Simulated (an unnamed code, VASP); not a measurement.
One calculation of Pt, two programs

The input INCAR:

```
SYSTEM = Pt
PREC = Accurate ; ENCUT = 520
EDIFF = 1E-6 ; ISMEAR = 0
SIGMA = 0.15 ; LREAL = .False.
LASPH = .True. ; NELM = 60
ALGO = Normal ; ISIF = 2
LWAVE = .False. ; LCHARG = .False.
NBANDS = 11
```

The input KPOINTS:

```
regular mesh
0
Gamma
  22 22 22
  0 0 0
```

Contents of POSCAR:

```
Pt
1.0
    0.0000000000      1.8241006380      2.1287254446
    1.8241006380      0.0000000000      2.1287254446
    1.8241006380      1.8241006380      0.0000000000
Pt
1
Direct
    0.0000000000      0.0000000000      0.0000000000
```

Input for the unnamed code:

```yaml
crystal:
  lattice:
    - [0.0, 1.824100638, 2.1287254446]
    - [1.824100638, 0.0, 2.1287254446]
    - [1.824100638, 1.824100638, 0.0]
  atoms:
    - { symbol: Pt, position: [0.0, 0.0, 0.0] }
basis:
  ecutwfc: 420
kpoints:
  mp_grid: { grid: [22, 22, 22] }
hamiltonian:
  xc: lda
  pseudopotentials: { kind: paw, paw: { folder: soft_1 } }
scf:
  occupations: { method: gaussian, width: 0.15 }
output:
  forces: true
  stress: true
  eigenvalues: true
```

Alike in both runs: task single point; functional LDA; k mesh 22 × 22 × 22; occupations gaussian, width 0.15 eV; no spin polarisation.

|  | VASP | unnamed code |
| --- | --- | --- |
| version | VASP 6.6.1 | unnamed code |
| potentials or method | VASP PAW LDA potentials, release 64 (Pt), cutoff 520 eV | scalar-relativistic, plane waves, PAW |
| valence electrons in the cell | 10 | 18 |

The unnamed code gave:

| Item | Value |
| --- | --- |
| gap on the k mesh at the Fermi level (eV) | none |
| pressure (GPa) | 18.4 |
| traceless stress, the component that is largest in VASP (GPa) | -19.53 |

Problem. Which values does VASP return?

Solution. gap on the k mesh at the Fermi level (eV): none; pressure (GPa): 19.3; traceless stress, the component that is largest in VASP (GPa): -19.57.

LDA's correlation is that of Perdew and Zunger in VASP and of Perdew and Wang (1992) in the unnamed code. A gap of «none» marks a metal or a gap that the smearing closes. VASP's potentials hold 10 valence electrons a cell and the unnamed code's 18, so a difference there can come from the potentials and not from the codes.

Spin-orbit coupling is off throughout.

Time and hardware:

- unnamed code: 4.5 s of wall time on 1 thread of an Intel Xeon 6975P-C (Granite Rapids), started by `dft run input.yaml --threads 1 --pin off --max-ram 2048MiB --backend cpu --events-out ev --progress --plain --runs-dir out`.

Each time is that of a single run on a shared host, so it is rough. A run may also have computed things that aren't shown. The unnamed code was a development build.
